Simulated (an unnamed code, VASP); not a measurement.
## One calculation of MnO2, two programs

The input INCAR:

```
PREC = Accurate
ENCUT = 520
EDIFF = 1E-6
ISMEAR = -1
SIGMA = 0.05
LREAL = F
LASPH = T
NELM = 60
ALGO = Normal
ISIF = 2
LWAVE = F
LCHARG = T
GGA = PS
LVHAR = T
NBANDS = 62
KPAR = 4
```

KPOINTS

```
regular mesh
0
Gamma
  10 10 10
```

The input POSCAR:

```
MnO2
1.0
   -4.9075000000      4.9075000000      1.4235000000
    4.9075000000     -4.9075000000      1.4235000000
    4.9075000000      4.9075000000     -1.4235000000
Mn O
4 8
Direct
    0.8300000000      0.6500000000      0.4800000000
    0.6500000000      0.1700000000      0.8200000000
    0.1700000000      0.3500000000      0.5200000000
    0.3500000000      0.8300000000      0.1800000000
    0.4580000000      0.1600000000      0.6180000000
    0.1600000000      0.5420000000      0.7020000000
    0.5420000000      0.8400000000      0.3820000000
    0.8400000000      0.4580000000      0.2980000000
    0.2050000000      0.1600000000      0.3650000000
    0.1600000000      0.7950000000      0.9550000000
    0.7950000000      0.8400000000      0.6350000000
    0.8400000000      0.2050000000      0.0450000000
```

Contents of input.yaml:

```yaml
crystal:
  lattice:
    - [-4.9075, 4.9075, 1.4235]
    - [4.9075, -4.9075, 1.4235]
    - [4.9075, 4.9075, -1.4235]
  atoms:
    - { symbol: Mn, position: [0.83, 0.65, 0.48] }
    - { symbol: Mn, position: [0.65, 0.17, 0.82] }
    - { symbol: Mn, position: [0.17, 0.35, 0.52] }
    - { symbol: Mn, position: [0.35, 0.83, 0.18] }
    - { symbol: O, position: [0.458, 0.16, 0.618] }
    - { symbol: O, position: [0.16, 0.542, 0.702] }
    - { symbol: O, position: [0.542, 0.84, 0.382] }
    - { symbol: O, position: [0.84, 0.458, 0.298] }
    - { symbol: O, position: [0.205, 0.16, 0.365] }
    - { symbol: O, position: [0.16, 0.795, 0.955] }
    - { symbol: O, position: [0.795, 0.84, 0.635] }
    - { symbol: O, position: [0.84, 0.205, 0.045] }
hamiltonian:
  xc: pbesol
  pseudopotentials: { kind: paw }
kpoints:
  mp_grid: { grid: [10, 10, 10] }
scf:
  occupations: { method: fermi_dirac, width: 0.05 }
output:
  forces: true
  stress: true
  eigenvalues: true
```

Alike in both runs: task single point; functional PBEsol; k mesh 10 × 10 × 10; occupations fermi-dirac, width 0.05 eV; no spin polarisation.

```csv
,VASP,unnamed code
version,VASP 6.6.1,unnamed code
potentials or method,"VASP PAW PBE potentials, release 64 (Mn_pv, O)",unnamed-code PAW
plane-wave cutoff (eV),520,420
valence electrons in the cell,100,108
```

|  | VASP | unnamed code | unnamed code less VASP |
| --- | --- | --- | --- |
| gap on the k mesh at the Fermi level (eV) | none | none | - |
| pressure (GPa) | -11.3 | -12.1 | -0.83 |
| traceless stress, the component that is largest in VASP (GPa) | -2.68 | -2.96 | -0.279 |
| rms of the force components (eV/Å) | 0.500 | 0.493 | -0.0073 |

VASP's potentials were made for PBE, not for PBEsol. Atom by atom the forces differ by 0.030 eV/Å (rms over components). A gap of «none» marks a metal or a gap that the smearing closes. The functional is the same, so the differences come from potentials, cutoffs and numerics. VASP's potentials hold 100 valence electrons a cell and the unnamed code's 108, so a difference there can come from the potentials and not from the codes.

Cost of the runs:

- unnamed code: 20 s of wall time on 4 threads of an Arm Neoverse V2, started by `dft run input.yaml --threads 4 --pin off --max-ram 11264MiB --backend cpu --events-out ev --progress --plain --runs-dir out`.

Each time is that of a single run on a shared host, so it is rough. A run may also have computed things that aren't shown. The unnamed code was a development build.
